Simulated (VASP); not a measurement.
# Si (a cell with a defect) in VASP: notebook

The runs below take Si (a cell with a defect) through molecular dynamics, single point, with PBE+D3(BJ).

All numbers are computed with VASP 6.6.1; they aren't measurements. Logs are shortened: lines on timing, memory, paths and dates and some standing lists are left out, and cuts for length are marked.

## (1) The cell of the first run

The cell holds a defect, 17 atoms: a = 7.679 Å, b = 7.679 Å, c = 7.679 Å, α = 60.00°, β = 60.00°, γ = 60.00°.

## (2) Molecular dynamics, PBE+D3(BJ)

INCAR reads:

```
SYSTEM = Si
PREC = Accurate
ENCUT = 520
EDIFF = 1E-5
ISMEAR = -1
SIGMA = 0.02
LREAL = Auto
LASPH = .TRUE.
NELM = 100
ALGO = Normal
ISIF = 2
LWAVE = .FALSE.
LCHARG = .FALSE.
GGA = PE
IVDW = 12
IBRION = 0
NSW = 40
POTIM = 3.0
TEBEG = 2100.0
TEEND = 2100.0
ISYM = 0
NELMIN = 4
RANDOM_SEED = 730721 0 0
MDALGO = 2
SMASS = 0
```

KPOINTS reads:

```
Automatic mesh
0
G
  2 2 2
  0 0 0
```

POSCAR reads:

```
Si
1.0
    0.0000000000      5.4300000000      5.4300000000
    5.4300000000      0.0000000000      5.4300000000
    5.4300000000      5.4300000000      0.0000000000
Si
17
Direct
   -0.0783731100      0.1091757500     -0.0612053100
   -0.0979005900      0.2696401300      0.1808541600
    0.0064711500      0.0097861900      0.4458354900
    0.0489008300      0.2516367200      0.4903715700
    0.0033080000      0.5983255600     -0.0422500400
    0.1189801100      0.7548114700      0.0684112300
   -0.0840691400      0.6128605400      0.4255785100
    0.0955057300      0.6306448200      0.5942541600
    0.4822184800      0.0718011600     -0.0854333500
    0.5537716900      0.1605981100      0.1186294100
    0.4236683500      0.1147489800      0.4724678700
    0.6294494900      0.2346295300      0.5320808800
    0.4506122300      0.5581449800     -0.0189791100
    0.6267274400      0.6769964200      0.0843773200
    0.4642341500      0.6054447600      0.4358255500
    0.5476235600      0.7104402500      0.6374855100
    0.1777319200      0.2663984400      0.8428467000
```

Potentials or basis: VASP PAW PBE potentials, release 64 (Si).

Launch:

```bash
$ cat potpaw_PBE.64/Si/POTCAR > POTCAR
$ mpirun -np 1 vasp_std > vasp.out
```

OUTCAR:

```text
SYSTEM = Si
   PREC = Accurate
   ENCUT = 520
   EDIFF = 1E-5
   ISMEAR = -1
   LREAL = Auto
   LASPH = .TRUE.
   NELM = 100
   ISIF = 2
   GGA = PE
   IVDW = 12
   IBRION = 0
   NSW = 40
   POTIM = 3.0
   TEBEG = 2100.0
   ISYM = 0
   NELMIN = 4
 IVDW          = 12

 ion  position               nearest neighbor table
   1  0.922  0.109  0.939-   6 2.32  10 2.36  17 2.43   2 2.61   4 2.82
   2  0.902  0.270  0.181-   3 2.18  17 2.39  12 2.43   5 2.49   1 2.61  14 2.73   4 3.02
   3  0.006  0.010  0.446-   2 2.18   4 2.24   8 2.39  12 2.46
   4  0.049  0.252  0.490-   3 2.24   7 2.30  11 2.48   1 2.82   2 3.02  12 3.14
   5  0.003  0.598  0.958-  14 2.39   6 2.41   8 2.42   2 2.49  17 2.59
   6  0.119  0.755  0.068-  13 2.16   1 2.32   7 2.36   5 2.41
   7  0.916  0.613  0.426-   4 2.30   6 2.36  16 2.39   8 2.40
   8  0.096  0.631  0.594-   3 2.39   7 2.40  15 2.40   5 2.42  17 2.44
   9  0.482  0.072  0.915-  17 2.23  10 2.35  12 2.43  14 2.50
  10  0.554  0.161  0.119-  11 2.28   9 2.35   1 2.36  13 2.50
  11  0.424  0.115  0.472-  10 2.28   4 2.48  12 2.48  16 2.54  17 2.96
  12  0.629  0.235  0.532-  15 2.34   9 2.43   2 2.43   3 2.46  11 2.48  17 3.04   4 3.14
  13  0.451  0.558  0.981-   6 2.16  16 2.17  10 2.50  14 2.51
  14  0.627  0.677  0.084-  15 2.23   5 2.39   9 2.50  13 2.51   2 2.73
  15  0.464  0.605  0.436-  14 2.23  12 2.34   8 2.40  16 2.49
  16  0.548  0.710  0.637-  13 2.17   7 2.39  15 2.49  11 2.54
  17  0.178  0.266  0.843-   9 2.23   2 2.39   1 2.43   8 2.44   5 2.59  11 2.96  12 3.04

IMPORTANT INFORMATION: All symmetrisations will be switched off!
NOSYMM: (Re-)initialisation of all symmetry stuff for point group C_1.

----------------------------------------------------------------------------------------

                                     Primitive cell

  volume of cell :     320.2060

  direct lattice vectors                    reciprocal lattice vectors
     0.000000000  5.430000000  5.430000000    -0.092081031  0.092081031  0.092081031
     5.430000000  0.000000000  5.430000000     0.092081031 -0.092081031  0.092081031
     5.430000000  5.430000000  0.000000000     0.092081031  0.092081031 -0.092081031

  length of vectors
     7.679179644  7.679179644  7.679179644     0.159489025  0.159489025  0.159489025

  position of ions in fractional coordinates (direct lattice)
     0.921626890  0.109175750  0.938794690
     0.902099410  0.269640130  0.180854160
     0.006471150  0.009786190  0.445835490
     0.048900830  0.251636720  0.490371570
     0.003308000  0.598325560  0.957749960
     0.118980110  0.754811470  0.068411230
[... 9 lines left out ...]
     0.547623560  0.710440250  0.637485510
     0.177731920  0.266398440  0.842846700

  ion indices of the primitive-cell ions
   primitive index   ion index
                 1           1
                 2           2
                 3           3
                 4           4
                 5           5
[... 70 lines left out ...]
   NSW    =     40    number of steps for IOM
   IBRION =      0    ionic relax: 0-MD 1-quasi-New 2-CG
   NFREE  =      0    steps in history (QN), initial steepest desc. (CG)
   ISIF   =      2    stress and relaxation
   ISYM   =      0    0-nonsym 1-usesym 2-fastsym
   POTIM  = 3.0000    time-step for ionic-motion
   TEBEG  = 2100.0;   TEEND  =2100.0 temperature during run
   PSTRESS=    0.0 pullay stress
   NELECT =      68.0000    total number of electrons
   NUPDOWN=      -1.0000    fix difference up-down
   EMIN   =  10.00;   EMAX   =-10.00  energy-range for DOS
   EFERMI =   0.00;   METHOD = LEGACY
   ISMEAR =    -1;   SIGMA  =   0.02  broadening in eV -4-tet -1-fermi 0-gaus
   EFERMI_NEDOS =   21; number of points for ismear=-14 and -15
   IALGO  =     38    algorithm
   IMIX   =      4    mixing-type and parameters
     AMIX     =   0.40;   BMIX     =  1.00
     AMIX_MAG =   1.60;   BMIX_MAG =  1.00
  volume/ion in A,a.u.               =      18.84       127.11
  Fermi-wavevector in a.u.,A,eV,Ry     =   0.976715  1.845724 12.979587  0.953973
  Thomas-Fermi vector in A             =   2.107356
   LORBIT       =      0    0 simple, 1 ext, 2 COOP (PROOUT), +10 PAW based schemes
   GGA     = PE    functional components
   LHFCALC =     F    Hartree Fock is set to
   AEXX    =    0.0000 exact exchange contribution
   IVDW    =    12    specifies the selected vdW correction
   LEPSILON=     F    determine dielectric tensor
   LRPA    =     F    only Hartree local field effects (RPA)
 molecular dynamics for ions
 non-spin polarized calculation
  energy-cutoff  :      520.00
  volume of cell :      320.21
 maximum number of plane-waves:      8646
 NGX is ok and might be reduce to    60
   NGX = 29   NGY = 29   NGZ = 29

--------------------------------------- Ionic step        1  -------------------------------------------

 number of electron      68.0000000 magnetization

 Free energy of the ion-electron system (eV)
  ---------------------------------------------------
  ext. energy  EPLUGINS =         0.00000000
  ---------------------------------------------------
  free energy    TOTEN  =       -84.92621462 eV

  energy without entropy =      -84.91768581  energy(sigma->0) =      -84.92195021

------------------------ aborting loop because EDIFF is reached ----------------------------------------

 Edisp (eV)   -5.65021

 E8    (eV) :    -2.3337
[... 176 lines left out ...]
  ENERGY OF THE ELECTRON-ION-THERMOSTAT SYSTEM (eV)
  ---------------------------------------------------
% ion-electron   TOTEN  =       -90.700399  see above
  kinetic energy EKIN   =         4.448564
  kin. lattice  EKIN_LAT=         0.000000  (temperature 2150.96 K)
  nose potential ES     =         0.007126
  nose kinetic   EPS    =         0.000298
  ---------------------------------------------------
  total energy   ETOTAL =       -86.244411 eV

[... ionic steps 4 to 37 ...]

--------------------------------------- Ionic step       38  -------------------------------------------

 number of electron      67.9999999 magnetization

------------------------ aborting loop because EDIFF is reached ----------------------------------------
[... 125 lines left out ...]
--------------------------------------- Ionic step       40  -------------------------------------------

 number of electron      68.0000000 magnetization

 Free energy of the ion-electron system (eV)
  ---------------------------------------------------
  ext. energy  EPLUGINS =         0.00000000
  ---------------------------------------------------
  free energy    TOTEN  =       -83.59935900 eV

  energy without entropy =      -83.58855117  energy(sigma->0) =      -83.59395509

 E-fermi :   6.6660     XC(G=0):  -9.8465

 val. band max:        6.6608794416   @ k =   0.0000   0.0000   0.5000
 cond. band min:       6.6816890158   @ k =   0.0000   0.5000   0.5000
 fundamental gap:      0.0208095741
 Fermi energy:         6.6660178542

 k-point     1 :       0.0000    0.0000    0.0000
  band No.  band energies     occupation
      1      -5.9704      2.00000
      2      -3.5870      2.00000
      3      -3.3039      2.00000
      4      -3.1639      2.00000
      5      -3.0366      2.00000
      6      -2.8734      2.00000
[... 411 lines left out ...]
  ENERGY OF THE ELECTRON-ION-THERMOSTAT SYSTEM (eV)
  ---------------------------------------------------
% ion-electron   TOTEN  =       -89.303703  see above
  kinetic energy EKIN   =         4.502140
  kin. lattice  EKIN_LAT=         0.000000  (temperature 2176.87 K)
  nose potential ES     =        -1.433411
  nose kinetic   EPS    =         0.000691
  ---------------------------------------------------
  total energy   ETOTAL =       -86.234283 eV
```

OSZICAR:

```text
N       E                     dE             d eps       ncg     rms          rms(c)
DAV:   1     0.179510078688E+03    0.17951E+03   -0.26637E+04   688   0.132E+03
DAV:   2    -0.690560484581E+02   -0.24857E+03   -0.23989E+03   808   0.186E+02
[... 281 lines left out ...]
DAV:   1    -0.835965148673E+02    0.10679E+00   -0.13168E-01  1084   0.342E+00    0.260E-01
DAV:   2    -0.835993915345E+02   -0.28767E-02   -0.30637E-02   737   0.800E-01    0.128E-01
DAV:   3    -0.835993809767E+02    0.10558E-04   -0.48361E-04   920   0.974E-02    0.908E-02
DAV:   4    -0.835993593583E+02    0.21618E-04   -0.77904E-05   797   0.322E-02    0.441E-02
DAV:   5    -0.835993590044E+02    0.35389E-06   -0.21296E-05   512   0.169E-02
     40 T=  2177. E= -.86234283E+02 F= -.89303703E+02 E0= -.89298299E+02  EK= 0.45021E+01 SP= -.14E+01 SK= 0.69E-03
```

CONTCAR:

```text
Si
   1.00000000000000
     0.0000000000000000    5.4299999999999997    5.4299999999999997
     5.4299999999999997    0.0000000000000000    5.4299999999999997
     5.4299999999999997    5.4299999999999997    0.0000000000000000
  Si
    17
Direct
     0.8895179811320627    0.0217569595281213    1.0919920816740951
     1.0920627654257415    0.1560101498000333    0.1674266157585541
    -0.0340616980286985    0.0122194531085440    0.5617017573387768
     0.0913779174787738    0.0950221584141679    0.7284650377072321
    -0.1252589672906695    0.5559188058664111    1.0126128769871940
     0.0072543799501784    0.6456733343226335    0.1545772935542695
[... 9 lines left out ...]
     0.5940313861041274    0.7610169250334289    0.4938402884556523
     0.2666903015614396    0.2484234571123546    0.7657202901760509

  0.77841525E-02 -0.50830263E-02 -0.13946430E-01
 -0.18901383E-01  0.11526842E-01  0.92434369E-02
  0.54799462E-02 -0.10367119E-01 -0.61532283E-02
  0.38809382E-02  0.14068963E-01 -0.54288196E-02
 -0.16423066E-02  0.61935594E-03 -0.53629968E-02
 -0.60647148E-02 -0.20963564E-02 -0.84632827E-02
[... 9 lines left out ...]
 -0.12977273E-01  0.13303134E-02 -0.81396473E-02
  0.35775780E-02  0.12392735E-01  0.56185128E-02

           1
   3.00000000000000
 -0.16347385E+00  0.16896521E-02  0.14011211E-02 -0.16501923E+00
  0.88211091E+00  0.21458824E-01  0.96590854E-01
  0.10302179E+00  0.15015800E+00  0.16283601E+00
  0.95986087E+00  0.14897309E-01  0.56205150E+00
  0.92692615E-01  0.90708113E-01  0.73492325E+00
  0.87388431E+00  0.55381255E+00  0.13811785E-01
  0.60126882E-02  0.64223918E+00  0.15466078E+00
[... 43 lines left out ...]
  0.00000000E+00  0.00000000E+00  0.00000000E+00
  0.00000000E+00  0.00000000E+00  0.00000000E+00
```

It took 38 min on 1 thread of Intel Xeon Platinum 8488C (Sapphire Rapids), shared host; peak memory 0.65 GiB.

What came out:

* Dispersion energy per atom: -0.336 eV

Step by step:
```tsv
step	potential energy change (eV)	largest force (eV/Å)	pressure (GPa)	volume (Å³)	temperature (K)
1	0.0000	3.8700	0.66	320.21	2128
2	-0.1495	3.4614	0.77	320.21	2168
3	-0.1240	2.8400	1.05	320.21	2151
4	0.1246	2.5330	1.57	320.21	2027
5	0.5607	3.5015	2.31	320.21	1818
6	1.0518	4.1895	3.09	320.21	1589
7	1.4106	5.1924	3.71	320.21	1431
8	1.4883	5.8324	3.96	320.21	1416
9	1.2623	5.6613	3.81	320.21	1556
10	0.8463	4.7265	3.37	320.21	1801
11	0.4049	4.6227	2.88	320.21	2073
12	0.0579	4.7893	2.51	320.21	2311
13	-0.1482	4.6352	2.34	320.21	2483
14	-0.2146	4.2362	2.37	320.21	2579
15	-0.1582	3.6309	2.59	320.21	2603
16	0.0061	2.8360	2.97	320.21	2558
17	0.2666	3.2991	3.49	320.21	2452
18	0.6004	3.6197	4.08	320.21	2300
19	0.9565	3.6239	4.65	320.21	2132
20	1.2644	3.9079	5.04	320.21	1985
21	1.4624	4.5267	5.21	320.21	1894
22	1.5124	4.6022	5.19	320.21	1876
23	1.4246	4.1364	5.00	320.21	1929
24	1.2597	3.3138	4.69	320.21	2021
25	1.1081	2.8269	4.32	320.21	2110
26	1.0373	2.7073	3.91	320.21	2162
27	1.0614	2.6104	3.48	320.21	2168
28	1.1477	2.8909	3.02	320.21	2142
29	1.2442	3.2851	2.50	320.21	2110
30	1.3124	3.3926	1.90	320.21	2089
31	1.3463	3.2122	1.28	320.21	2084
32	1.3563	3.4295	0.66	320.21	2091
33	1.3517	3.9470	0.04	320.21	2105
34	1.3318	4.2091	-0.59	320.21	2127
35	1.2920	4.0990	-1.20	320.21	2156
36	1.2409	3.6933	-1.76	320.21	2191
37	1.1798	3.9899	-2.23	320.21	2225
38	1.1447	3.8366	-2.55	320.21	2245
39	1.1687	3.2396	-2.71	320.21	2231
40	1.2727	3.4750	-2.70	320.21	2177
```

Caveat: the k points lie up to 0.50 Å⁻¹ apart.

## (3) Single point, PBE+D3(BJ)

INCAR reads:

```
PREC = Accurate
ENCUT = 520
EDIFF = 1E-6
ISMEAR = -1
SIGMA = 0.02
LREAL = Auto
LASPH = True
NELM = 60
ALGO = Normal
ISIF = 2
LWAVE = False
LCHARG = True
GGA = PE
IVDW = 12
LELF = True
LVHAR = True
NBANDS = 48
```

KPOINTS reads:

```
Automatic mesh
0
Gamma
  2 2 2
```

POSCAR reads:

```
Si
1.0
    0.0000000000      5.4300000000      5.4300000000
    5.4300000000      0.0000000000      5.4300000000
    5.4300000000      5.4300000000      0.0000000000
Si
17
Direct
    0.0219797422     -0.0222007366      0.0252578269
    0.1284622468      0.1644659300      0.1016666667
   -0.0084714549      0.0145856354      0.4518968692
    0.0966666667      0.0863351750      0.6506998158
   -0.0515285451      0.5739963168      0.0035359116
    0.1433609576      0.5905064457      0.1379097606
    0.0022283610      0.4985635359      0.5114180479
    0.1374309392      0.6536924494      0.6349447514
    0.5073848987      0.0680478821     -0.0345488029
    0.6392081031      0.1711602210      0.0956353591
    0.4473941068      0.0180386740      0.4544843462
    0.6211325967      0.1163443831      0.5784806630
    0.4930202578      0.5253038674     -0.0150644567
    0.5659668508      0.7197421731      0.1162799263
    0.5295948435      0.4903130755      0.4885819521
    0.6333057090      0.6248158379      0.6113720074
    0.2293554328      0.2461141805      0.7294106814
```

Potentials or basis: VASP PAW PBE potentials, release 64 (Si).

Launch:

```bash
$ cat potpaw_PBE.64/Si/POTCAR > POTCAR
$ mpirun -np 1 vasp_std > vasp.out
```

OUTCAR:

```text
PREC = Accurate
   ENCUT = 520
   EDIFF = 1E-6
   ISMEAR = -1
   LREAL = Auto
   LASPH = True
   NELM = 60
   ISIF = 2
   GGA = PE
   IVDW = 12
 IVDW          = 12

 ion  position               nearest neighbor table
   1  0.022  0.978  0.025-   2 2.36   4 2.39   6 2.43  10 2.45  17 2.63
   2  0.128  0.164  0.102-   3 2.22   1 2.36  17 2.38   9 2.38   5 2.59
[... 622 lines left out ...]
  -------------------------------------------------------------------------------------
  Total       0.70614     1.87831     2.66389     1.34916     0.28983    -2.43060
  in kB       3.53322     9.39826    13.32901     6.75064     1.45021   -12.16169
  external pressure =        8.75 kB  Pullay stress =        0.00 kB

 VOLUME and BASIS-vectors are now :
 -----------------------------------------------------------------------------
  energy-cutoff  :      520.00
  volume of cell :      320.21
      direct lattice vectors                 reciprocal lattice vectors
     0.000000000  5.430000000  5.430000000    -0.092081031  0.092081031  0.092081031
     5.430000000  0.000000000  5.430000000     0.092081031 -0.092081031  0.092081031
     5.430000000  5.430000000  0.000000000     0.092081031  0.092081031 -0.092081031

 POSITION                                       TOTAL-FORCE (eV/Angst)
 -----------------------------------------------------------------------------------
      5.44660      0.25650      5.42880         0.048533     -0.452261     -0.786575
      1.44510      1.24960      1.59060         0.646919     -0.703647      1.191623
      2.53300      7.83780      5.46320         0.628296      1.076682     -0.695945
      4.00210      4.05820      0.99370         0.442371     -1.320545     -0.642254
      3.13600      5.16940      8.26700        -1.087740      0.114815     -0.734601
      3.95530      1.52730      3.98490         1.555344     -0.776507     -0.339214
[... 9 lines left out ...]
      6.71250      6.75860      6.83160         0.897405     -0.450279      0.547405
      5.29710      5.20610      2.58180         0.286756     -0.011451      0.900962
 -----------------------------------------------------------------------------------
    total drift:                                0.000982      0.001533     -0.001087

  FREE ENERGIE OF THE ION-ELECTRON SYSTEM (eV)
  ---------------------------------------------------
  free  energy   TOTEN  =       -91.3616088396 eV

  energy  without entropy=      -91.3471084536  energy(sigma->0) =      -91.35435865
```

OSZICAR:

```text
N       E                     dE             d eps       ncg     rms          rms(c)
DAV:   1     0.162696344878E+03    0.16270E+03   -0.26057E+04   768   0.117E+03
DAV:   2    -0.716456197034E+02   -0.23434E+03   -0.22179E+03   912   0.170E+02
DAV:   3    -0.869568072094E+02   -0.15311E+02   -0.14924E+02   984   0.376E+01
DAV:   4    -0.873126224019E+02   -0.35582E+00   -0.35382E+00   960   0.691E+00
DAV:   5    -0.873205993240E+02   -0.79769E-02   -0.79706E-02   952   0.103E+00    0.141E+01
DAV:   6    -0.861326932496E+02    0.11879E+01   -0.10384E+00   896   0.309E+00    0.846E+00
DAV:   7    -0.857129111919E+02    0.41978E+00   -0.13383E+00   912   0.341E+00    0.991E-01
DAV:   8    -0.857147550284E+02   -0.18438E-02   -0.10298E-01   896   0.117E+00    0.566E-01
DAV:   9    -0.857147287370E+02    0.26291E-04   -0.88178E-03   952   0.315E-01    0.271E-01
DAV:  10    -0.857151643088E+02   -0.43557E-03   -0.12416E-03   896   0.121E-01    0.103E-01
DAV:  11    -0.857153529639E+02   -0.18866E-03   -0.25081E-04   896   0.597E-02    0.330E-02
DAV:  12    -0.857153645005E+02   -0.11537E-04   -0.22945E-05   944   0.180E-02    0.156E-02
DAV:  13    -0.857153688758E+02   -0.43752E-05   -0.88732E-06   888   0.108E-02    0.325E-03
DAV:  14    -0.857153689329E+02   -0.57145E-07   -0.30321E-07   576   0.221E-03
   1 F= -.91361609E+02 E0= -.91354359E+02  d E =-.145004E-01
```

Run time: 2.3 min. Hardware: 1 thread of Intel Xeon Platinum 8488C (Sapphire Rapids), shared host; peak memory 0.47 GiB.

What came out:

```
Free energy                : -91.3616 eV
Pressure                   : 0.9 GPa
Largest force              : 2.904 eV/Å
Band gap on the k mesh     : zero (bands 34 and 35 overlap by 0.25 eV)
Dispersion energy per atom : -0.332 eV
```

Forces on the atoms (eV/Å):
```
Si   0.049 -0.452 -0.787
Si   0.647 -0.704  1.192
Si   0.628  1.077 -0.696
Si   0.442 -1.321 -0.642
Si  -1.088  0.115 -0.735
Si   1.555 -0.777 -0.339
Si   0.112  0.208  0.289
Si  -1.095 -0.092 -0.321
Si  -0.359 -1.334  0.376
Si  -0.770  1.537 -0.462
Si  -0.942  1.956  0.870
Si   0.692 -0.056 -0.305
Si   0.610  0.232  2.187
Si  -1.746  1.621 -1.660
Si   0.080 -1.550 -0.415
Si   0.897 -0.450  0.547
Si   0.287 -0.011  0.901
```

Stress tensor (GPa, compression positive):
```
 0.35  0.68 -1.22
 0.68  0.94  0.15
-1.22  0.15  1.33
```

Caveat: the k points lie up to 0.50 Å⁻¹ apart.

(Part 1 of 2 ends here.)
